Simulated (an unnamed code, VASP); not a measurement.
## SnGeTe2 in VASP and in the unnamed code

```
CELL_PARAMETERS angstrom
2.18097 1.25918 7.14793
-2.18097 1.25918 7.14793
0.00000 -2.51836 7.14793
ATOMIC_POSITIONS crystal
Ge 0.00000 0.00000 0.00000
Sn 0.50000 0.50000 0.50000
Te 0.25579 0.25579 0.25579
Te 0.74421 0.74421 0.74421
```

Alike in both runs: task single point; functional r2SCAN; k mesh 8 × 8 × 8; no spin polarisation.

|  | VASP | unnamed code |
| --- | --- | --- |
| version | VASP 6.6.1 | unnamed code |
| potentials or method | VASP PAW PBE potentials, release 64 (Ge_d, Sn_d, Te) | plane waves, PAW |
| plane-wave cutoff (eV) | 520 | 500 |
| occupations | gaussian, width 0.01 eV | fixed |
| valence electrons in the cell | 40 | 60 |

```tsv
	VASP	unnamed code	unnamed code less VASP
gap on the k mesh at the Fermi level (eV)	0.25	0.25	+0.001
pressure (GPa)	-0.1	-0.1	+0.02
rms of the force components (eV/Å)	0.003	0.005	+0.0024
```

VASP's potentials were made for PBE, not for r2SCAN. Atom by atom the forces differ by 0.002 eV/Å (rms over components). VASP's potentials hold 40 valence electrons a cell and the unnamed code's 60, so a difference there can come from the potentials and not from the codes.

Neither program's run includes spin-orbit coupling.

Time and hardware:

- unnamed code: 21 s of wall time on 2 threads of an Arm Neoverse V1, started by `dft run input.yaml --threads 2 --pin off --max-ram 2764MiB --backend cpu --events-out ev --progress --plain --runs-dir out`.

Each run was timed once on a shared host, so it is rough. A time includes anything else that the run computed. The unnamed code was a development build. These times show the scale of the cost.
